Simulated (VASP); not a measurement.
A run of VASP 6.6.1 is set up as follows.

INCAR

```
SYSTEM = SnAs
ALGO = Normal
EDIFF = 1E-6
ENCUT = 500
GGA_COMPAT = .False.
ISIF = 2
ISMEAR = 0
LASPH = .True.
LCHARG = .False.
LREAL = .False.
LWAVE = .False.
NBANDS = 16
NELM = 120
PREC = Accurate
SIGMA = 0.1
```

File KPOINTS:

```
k-points
0
Gamma
  12 12 12
  0 0 0
```

POSCAR

```
SnAs
1.0
    0.0000000000      2.8344365182      2.8344365182
    2.8344365182      0.0000000000      2.8344365182
    2.8344365182      2.8344365182      0.0000000000
Sn As
1 1
Direct
    0.0000000000      0.0000000000      0.0000000000
    0.5000000000      0.5000000000      0.5000000000
```

Potentials or basis: VASP PAW LDA potentials, release 64 (Sn_d, As).

Launch:

```sh
$ cat potpaw_LDA.64/Sn_d/POTCAR potpaw_LDA.64/As/POTCAR > POTCAR
$ mpirun -np 1 vasp_std > vasp.out
```

(1) Estimate the pressure.

(2) What does it give for the band gap on the k mesh?

Results:

(1) 0.2 GPa.

(2) zero (an odd number of electrons rules out a gap without spin polarisation).

Caveat: spin-orbit coupling is left out, which moves the levels of the heavy elements; an odd number of electrons without spin polarisation forces a metal; a magnetic or distorted state may lie lower.

The LDA single point behind this (2 atoms in its input) took 27 s of wall time on one MPI rank of Intel Xeon 8481C. The host was shared with other jobs.
